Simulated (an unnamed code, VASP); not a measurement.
**One calculation of Ti4N3O, two programs**

```
Ti N O
1.0
     4.25206    0.00000    0.00000
     0.00000    4.25206    0.00000
     0.00000    0.00000    4.25206
Ti N O
4 3 1
Direct
  0.00000 0.00000 0.00000
  0.50000 0.00000 0.50000
  0.00000 0.50000 0.50000
  0.50000 0.50000 0.00000
  0.00000 0.50000 0.00000
  0.50000 0.00000 0.00000
  0.00000 0.00000 0.50000
  0.50000 0.50000 0.50000
```

Alike in both runs: task relaxation of cell and atoms; functional PBE; k mesh 10 × 10 × 10; occupations gaussian, width 0.1 eV; no spin polarisation.

|  | VASP | unnamed code |
| --- | --- | --- |
| version | VASP 6.6.1 | unnamed code |
| potentials or method | VASP PAW PBE potentials, release 64 (Ti_sv, N, O), cutoff 600 eV | scalar-relativistic, plane waves, PAW |
| valence electrons in the cell | 69 | 69 |

The unnamed code gave:

- gap on the k mesh at the Fermi level, each at its own relaxed structure (eV): none
- relaxed volume (Å³/atom): 9.63
- relaxed cell length with the largest relative difference (Å): 4.255

Question: What did VASP give for the same quantities?

Answer: gap on the k mesh at the Fermi level, each at its own relaxed structure (eV): none; relaxed volume (Å³/atom): 9.64; relaxed cell length with the largest relative difference (Å): 4.257.

A gap of «none» marks a metal or a gap that the smearing closes.

Time and hardware:

- unnamed code: 71 s of wall time on 1 thread of an Intel Xeon at 2.7 GHz, started by `dft run input.yaml --threads 1 --pin off --max-ram 2560MiB --backend cpu --events-out ev --progress --plain --runs-dir out`.

Each time is that of a single run on a host shared with other jobs, which can slow it. The unnamed code's time covers its whole relaxation, of 4 steps. The unnamed code was a development build. These times show the scale of the cost.
